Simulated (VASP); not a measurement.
**Ga2PtS4: single point with PBE**

Ga2PtS4:

```xyz
7
Lattice="3.6018 0.0000 0.0000 -1.8009 3.1193 0.0000 0.0000 0.0000 15.1229" Properties=species:S:1:pos:R:3 pbc="T T T"
Ga    0.0000    2.0795    6.3262
Ga    0.0000    2.0795    8.7969
Pt    0.0000    0.0000   15.1228
S     1.8009    1.0398   13.9090
S     0.0000    2.0795    1.2137
S     0.0000    0.0000    5.2299
S     0.0000    0.0000    9.8933
```

- Program: VASP 6.6.1
- Task: single point
- Functional: PBE
- Potentials or basis: VASP PAW PBE potentials, release 64 (Ga_d, Pt, S)
- Cutoff: 500 eV
- k mesh: 6 × 6 × 1
- Occupations: gaussian, width 0.1 eV
- Spin: no spin polarisation

```json
{
  "Pressure": "-0.1 GPa",
  "Largest force": "0.050 eV/Å",
  "Band gap on the k mesh": "1.81 eV"
}
```

Forces on the atoms (eV/Å):
```
Ga   0.000  0.000  0.004
Ga   0.000  0.000 -0.003
Pt   0.000  0.000  0.000
S    0.000  0.000  0.049
S    0.000  0.000 -0.050
S    0.000  0.000 -0.001
S    0.000  0.000  0.001
```

Levels at points of the mesh, in eV from the valence-band top:
| k point | band 28 | band 29 | band 30 | band 31 | band 32 | band 33 |
| --- | --- | --- | --- | --- | --- | --- |
| (0.00, 0.00, 0.00) | -0.53 | -0.53 | -0.17 | 2.48 | 2.95 | 2.95 |
| (0.50, 0.00, 0.00) | -1.88 | -1.55 | -1.27 | 2.36 | 2.54 | 2.67 |

Wall time 2.1 min on 1 thread of Intel Xeon 8481C, with other jobs on the host, peak memory 0.3 GiB.

Caveat: spin-orbit coupling is left out, which moves the levels of the heavy elements; this functional lacks dispersion, which binds layers or chains, so the pressure and a relaxed spacing across them are unreliable. A k mesh can miss the band edges.
